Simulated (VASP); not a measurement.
# BaTe (Fm-3m) in VASP: a series of runs

Aim: see how the results for BaTe move with the level of theory and the settings. Levels: PBE, LDA, PBEsol. Tasks: single point.

Program: VASP 6.6.1. These are calculated values, not measurements. Logs are shortened: lines on timing, memory, paths and dates and some standing lists are left out, and cuts for length are marked.

### 1 The cell of the first run

It takes space group Fm-3m (No. 225, cubic). The conventional cell has a = 7.067 Å, b = 7.067 Å, c = 7.067 Å, α = 90.00°, β = 90.00°, γ = 90.00°. Ba (site symmetry m-3m) has 6 Te at 3.53 Å within 4.6 Å. Within 4.6 Å of Te (site symmetry m-3m) lie 6 Ba at 3.53 Å.

### 2 Single point, PBE

INCAR reads:

```
PREC     = Accurate       # precision mode
ENCUT    = 520            # plane-wave cutoff, eV
EDIFF    = 1E-6           # SCF threshold, eV
ISMEAR   = 0              # smearing method
SIGMA    = 0.01           # smearing width, eV
LREAL    = False          # projectors in reciprocal space
LASPH    = True           # aspherical terms in the spheres
NELM     = 60             # most SCF steps
ALGO     = Normal         # electronic algorithm
ISIF     = 2              # what is computed and relaxed
LWAVE    = False          # write WAVECAR
LCHARG   = False          # write CHGCAR
GGA      = PE             # functional
NBANDS   = 15             # bands
```

KPOINTS reads:

```
regular mesh
0
Gamma
  4 4 4
```

POSCAR reads:

```
BaTe
1.0
    0.0000000000      3.5333946272      3.5333946272
    3.5333946272      0.0000000000      3.5333946272
    3.5333946272      3.5333946272      0.0000000000
Ba Te
1 1
Direct
    0.0000000000      0.0000000000      0.0000000000
    0.5000000000      0.5000000000      0.5000000000
```

Potentials or basis: VASP PAW PBE potentials, release 64 (Ba_sv, Te).

On the command line:

```bash
$ cat potpaw_PBE.64/Ba_sv/POTCAR potpaw_PBE.64/Te/POTCAR > POTCAR
$ mpirun -np 1 vasp_std > vasp.out
```

OUTCAR:

```text
PREC = Accurate
   ENCUT = 520
   EDIFF = 1E-6
   ISMEAR = 0
   LREAL = False
   LASPH = True
   NELM = 60
   ISIF = 2
   GGA = PE

 ion  position               nearest neighbor table
   1  0.000  0.000  0.000-   2 3.53   2 3.53   2 3.53   2 3.53   2 3.53   2 3.53
   2  0.500  0.500  0.500-   1 3.53   1 3.53   1 3.53   1 3.53   1 3.53   1 3.53

  LATTYP: Found a face centered cubic cell.
 ALAT       =     7.0667892544

  Lattice vectors:

 A1 = (   0.0000000000,   3.5333946272,   3.5333946272)
 A2 = (   3.5333946272,   0.0000000000,   3.5333946272)
 A3 = (   3.5333946272,   3.5333946272,   0.0000000000)

Analysis of symmetry for initial positions (statically):
=====================================================================
 Subroutine PRICEL returns:
 Original cell was already a primitive cell.

 Routine SETGRP: Setting up the symmetry group for a
 face centered cubic supercell.

 Subroutine GETGRP returns: Found 48 space group operations
 (whereof 48 operations were pure point group operations)
 out of a pool of 48 trial point group operations.

The static configuration has the point symmetry O_h .

Analysis of symmetry for dynamics (positions and initial velocities):
=====================================================================
 Subroutine PRICEL returns:
 Original cell was already a primitive cell.

 Routine SETGRP: Setting up the symmetry group for a
 face centered cubic supercell.

 Subroutine GETGRP returns: Found 48 space group operations
 (whereof 48 operations were pure point group operations)
 out of a pool of 48 trial point group operations.

The dynamic configuration has the point symmetry O_h .

 Subroutine INISYM returns: Found 48 space group operations
 (whereof 48 operations are pure point group operations),
 and found     1 'primitive' translations

----------------------------------------------------------------------------------------

                                     Primitive cell

  volume of cell :      88.2280

  direct lattice vectors                    reciprocal lattice vectors
     0.000000000  3.533394627  3.533394627    -0.141506979  0.141506979  0.141506979
     3.533394627  0.000000000  3.533394627     0.141506979 -0.141506979  0.141506979
     3.533394627  3.533394627  0.000000000     0.141506979  0.141506979 -0.141506979

  length of vectors
     4.996974603  4.996974603  4.996974603     0.245097278  0.245097278  0.245097278

  position of ions in fractional coordinates (direct lattice)
     0.000000000  0.000000000  0.000000000
     0.500000000  0.500000000  0.500000000

  ion indices of the primitive-cell ions
   primitive index   ion index
                 1           1
                 2           2

----------------------------------------------------------------------------------------

 KPOINTS: regular mesh

Automatic generation of k-mesh.
 Grid dimensions read from file:
 generate k-points for:    4    4    4

 Generating k-lattice:

  Cartesian coordinates                     Fractional coordinates (reciprocal lattice)
    -0.035376745  0.035376745  0.035376745     0.250000000  0.000000000  0.000000000
     0.035376745 -0.035376745  0.035376745     0.000000000  0.250000000  0.000000000
     0.035376745  0.035376745 -0.035376745     0.000000000  0.000000000  0.250000000

  Length of vectors
     0.061274319  0.061274319  0.061274319

  Shift w.r.t. Gamma in fractional coordinates (k-lattice)
     0.000000000  0.000000000  0.000000000

 Subroutine IBZKPT returns following result:
 ===========================================

 Found      8 irreducible k-points:

 Following reciprocal coordinates:
            Coordinates               Weight
  0.000000  0.000000  0.000000      1.000000
  0.250000  0.000000  0.000000      8.000000
  0.500000  0.000000  0.000000      4.000000
  0.250000  0.250000  0.000000      6.000000
  0.500000  0.250000  0.000000     24.000000
 -0.250000  0.250000  0.000000     12.000000
  0.500000  0.500000  0.000000      3.000000
 -0.250000  0.500000  0.250000      6.000000
   k-points           NKPTS =      8   k-points in BZ     NKDIM =      8   number of bands    NBANDS=     15
   number of dos      NEDOS =    301   number of ions     NIONS =      2
   total plane-waves  NPLWV =  64000
   dimension x,y,z NGX =    40 NGY =   40 NGZ =   40
   dimension x,y,z NGXF=    80 NGYF=   80 NGZF=   80
   ions per type =               1   1
   NGX,Y,Z   is equivalent  to a cutoff of  13.31, 13.31, 13.31 a.u.
   NGXF,Y,Z  is equivalent  to a cutoff of  26.62, 26.62, 26.62 a.u.
 SYSTEM =  unknown system
   PREC   = accura    normal or accurate (medium, high low for compatibility)
   ISTART =      0    job   : 0-new  1-cont  2-samecut
   ICHARG =      2    charge: 1-file 2-atom 10-const
   ISPIN  =      1    spin polarized calculation?
   LNONCOLLINEAR =      F non collinear calculations
   LSORBIT =      F    spin-orbit coupling
   LASPH  =      T    aspherical Exc in radial PAW
   ENCUT  =  520.0 eV  38.22 Ry    6.18 a.u.   9.29  9.29  9.29*2*pi/ulx,y,z
   NELM   =     60;   NELMIN=  2; NELMDL= -5     # of ELM steps
   EDIFF  = 0.1E-05   stopping-criterion for ELM
   LREAL  =      F    real-space projection
   EDIFFG = 0.1E-04   stopping-criterion for IOM
   NSW    =      0    number of steps for IOM
   IBRION =     -1    ionic relax: 0-MD 1-quasi-New 2-CG
   NFREE  =      0    steps in history (QN), initial steepest desc. (CG)
   ISIF   =      2    stress and relaxation
   ISYM   =      2    0-nonsym 1-usesym 2-fastsym
   POTIM  = 0.5000    time-step for ionic-motion
   TEBEG  =    0.0;   TEEND  =   0.0 temperature during run
   PSTRESS=    0.0 pullay stress
   NELECT =      16.0000    total number of electrons
   NUPDOWN=      -1.0000    fix difference up-down
   EMIN   =  10.00;   EMAX   =-10.00  energy-range for DOS
   EFERMI =   0.00;   METHOD = LEGACY
   ISMEAR =     0;   SIGMA  =   0.01  broadening in eV -4-tet -1-fermi 0-gaus
   EFERMI_NEDOS =   21; number of points for ismear=-14 and -15
   IALGO  =     38    algorithm
   IMIX   =      4    mixing-type and parameters
     AMIX     =   0.40;   BMIX     =  1.00
     AMIX_MAG =   1.60;   BMIX_MAG =  1.00
  volume/ion in A,a.u.               =      44.11       297.70
  Fermi-wavevector in a.u.,A,eV,Ry     =   0.926643  1.751102 11.682890  0.858668
  Thomas-Fermi vector in A             =   2.052628
   LORBIT       =      0    0 simple, 1 ext, 2 COOP (PROOUT), +10 PAW based schemes
   GGA     = PE    functional components
   LHFCALC =     F    Hartree Fock is set to
   AEXX    =    0.0000 exact exchange contribution
   IVDW    =     0    specifies the selected vdW correction
   LEPSILON=     F    determine dielectric tensor
   LRPA    =     F    only Hartree local field effects (RPA)
 non-spin polarized calculation
 Gauss-broadening in eV      SIGMA  =   0.01
  energy-cutoff  :      520.00
  volume of cell :       88.23
 maximum number of plane-waves:      2421
 NGX is ok and might be reduce to    40

 number of electron      16.0000000 magnetization

 Free energy of the ion-electron system (eV)
  ---------------------------------------------------
  ext. energy  EPLUGINS =         0.00000000
  ---------------------------------------------------
  free energy    TOTEN  =        -8.61996801 eV

  energy without entropy =       -8.61996801  energy(sigma->0) =       -8.61996801

 E-fermi :   2.2045     XC(G=0):  -8.1297

 val. band max:        2.1078359933   @ k =   0.0000   0.0000   0.0000
 cond. band min:       3.6813451336   @ k =   0.5000   0.5000   0.0000
 fundamental gap:      1.5735091403
 Fermi energy:         2.2044714241

 k-point     1 :       0.0000    0.0000    0.0000
  band No.  band energies     occupation
      1     -24.9985      2.00000
      2     -10.1427      2.00000
      3     -10.1427      2.00000
      4     -10.1427      2.00000
      5      -7.3692      2.00000
      6       2.1078      2.00000
      7       2.1078      2.00000
      8       2.1078      2.00000
      9       4.9057      0.00000
     10       5.0428      0.00000
     11       5.0428      0.00000
     12       5.0428      0.00000
     13       5.6296      0.00000
     14       5.6296      0.00000
     15       9.0877      0.00000

 k-point     2 :       0.2500    0.0000    0.0000
  band No.  band energies     occupation
      1     -24.9929      2.00000
      2     -10.3387      2.00000
      3     -10.1482      2.00000
      4     -10.1482      2.00000
      5      -7.0338      2.00000
      6       0.7843      2.00000
      7       1.4707      2.00000
      8       1.4707      2.00000
      9       5.2136      0.00000
     10       5.7336      0.00000
     11       5.7336      0.00000
     12       6.7992      0.00000
     13       7.0989      0.00000
     14       7.0989      0.00000
     15      10.2659      0.00000

 k-point     3 :       0.5000    0.0000    0.0000
  band No.  band energies     occupation
      1     -24.9873      2.00000
      2     -10.5056      2.00000
      3     -10.1536      2.00000
      4     -10.1536      2.00000
      5      -6.7118      2.00000
      6      -0.0547      2.00000
      7       1.0331      2.00000
      8       1.0331      2.00000
      9       6.2563      0.00000
     10       6.7873      0.00000
     11       6.9256      0.00000
     12       6.9256      0.00000
     13       8.9874      0.00000
     14       8.9874      0.00000
     15       9.3782      0.00000
[... 55 lines left out ...]
 k-point     7 :       0.5000    0.5000    0.0000
  band No.  band energies     occupation
      1     -24.9836      2.00000
      2     -10.3271      2.00000
      3     -10.2167      2.00000
      4     -10.2167      2.00000
      5      -7.1699      2.00000
      6       0.9825      2.00000
      7       1.7246      2.00000
      8       1.7246      2.00000
      9       3.6813      0.00000
     10       6.4820      0.00000
     11       6.6253      0.00000
     12       7.5630      0.00000
     13       7.7397      0.00000
     14       7.7397      0.00000
     15       9.8012      0.00000

 k-point     8 :      -0.2500    0.5000    0.2500
  band No.  band energies     occupation
      1     -24.9836      2.00000
      2     -10.2720      2.00000
      3     -10.2720      2.00000
      4     -10.2719      2.00000
      5      -6.9934      2.00000
      6       0.8765      2.00000
      7       1.1771      2.00000
      8       1.1771      2.00000
      9       5.6057      0.00000
     10       5.6057      0.00000
     11       6.8402      0.00000
     12       7.1227      0.00000
     13       7.7506      0.00000
     14      10.0160      0.00000
     15      10.1477      0.00000

------------------------ aborting loop because EDIFF is reached ----------------------------------------

  FORCE on cell =-STRESS in cart. coord.  units (eV):
  Direction    XX          YY          ZZ          XY          YZ          ZX
  --------------------------------------------------------------------------------------
  -------------------------------------------------------------------------------------
  Total        0.1797304      0.1797304      0.1797304     -0.0000000      0.0000000     -0.0000000
  in kB        3.2638155      3.2638155      3.2638155     -0.0000000      0.0000000     -0.0000000
  external PRESSURE =       3.2638155 kB  Pullay stress =       0.0000000 kB

 VOLUME and BASIS-vectors are now :
 -----------------------------------------------------------------------------
  energy-cutoff  :      520.00
  volume of cell :       88.23
      direct lattice vectors                 reciprocal lattice vectors
     0.000000000  3.533394627  3.533394627    -0.141506979  0.141506979  0.141506979
     3.533394627  0.000000000  3.533394627     0.141506979 -0.141506979  0.141506979
     3.533394627  3.533394627  0.000000000     0.141506979  0.141506979 -0.141506979

 POSITION                                       TOTAL-FORCE (eV/Angst)
 -----------------------------------------------------------------------------------
      0.00000      0.00000      0.00000         0.000000      0.000000      0.000000
      3.53339      3.53339      3.53339        -0.000000     -0.000000     -0.000000
 -----------------------------------------------------------------------------------
    total drift:                                0.000000     -0.000000     -0.000000

  FREE ENERGIE OF THE ION-ELECTRON SYSTEM (eV)
  ---------------------------------------------------
  free  energy   TOTEN  =        -8.6199680060 eV

  energy  without entropy=       -8.6199680060  energy(sigma->0) =       -8.61996801
```

Wall time 22 s (1 thread of AMD EPYC 7R13 (Zen 3), shared host); peak memory 0.19 GiB.

Results:

```yaml
Free_energy: -8.6200 eV
Pressure: 0.3 GPa
Band_gap_on_the_k_mesh: 1.57 eV (least direct gap 1.96 eV)
```

Caveat: spin-orbit coupling is left out, which moves the levels of the heavy elements.

### 3 Single point, LDA

This run uses another cell than the first one, of 40.46 Å³/atom.

INCAR reads:

```
SYSTEM = BaTe
PREC = Accurate ; ENCUT = 520
EDIFF = 1E-7 ; ISMEAR = -1
SIGMA = 0.02 ; LREAL = .FALSE.
LASPH = .TRUE. ; NELM = 80
ALGO = Normal ; ISIF = 2
LWAVE = .FALSE. ; LCHARG = .FALSE.
GGA = CA ; NBANDS = 15
```

KPOINTS reads:

```
Automatic mesh
0
G
  6 6 6
  0 0 0
```

POSCAR reads:

```
BaTe
1.0
    0.0000000000      3.4328749484      3.4328749484
    3.4328749484      0.0000000000      3.4328749484
    3.4328749484      3.4328749484      0.0000000000
Ba Te
1 1
Direct
    0.0000000000      0.0000000000      0.0000000000
    0.5000000000      0.5000000000      0.5000000000
```

Potentials or basis: VASP PAW LDA potentials, release 64 (Ba_sv, Te).

On the command line:

```bash
$ cat potpaw_LDA.64/Ba_sv/POTCAR potpaw_LDA.64/Te/POTCAR > POTCAR
$ mpirun -np 1 vasp_std > vasp.out
```

Run time: 20 s. Hardware: 1 thread of AMD EPYC 7R13 (Zen 3), shared host; peak memory 0.15 GiB.

It converged, with:

```yaml
Free_energy: -9.6097 eV
Pressure: 0.5 GPa
Band_gap_on_the_k_mesh: 1.26 eV (least direct gap 1.64 eV)
```

Levels at points of the mesh, in eV from the valence-band top:
```
           k point  band 5  band 6  band 7  band 8  band 9  band 10  band 11  band 12
(0.00, 0.00, 0.00)   -9.74    0.00    0.00    0.00    2.77     2.77     2.77     2.92
(0.50, 0.00, 0.00)   -8.80   -2.46   -1.27   -1.27    4.15     4.77     4.89     4.89
(0.50, 0.50, 0.00)   -9.52   -1.16   -0.38   -0.38    1.26     4.47     4.72     5.78
```

Caveat: spin-orbit coupling is left out, which moves the levels of the heavy elements. A k mesh can miss the band edges.

(Continued in part 2 of 2.)
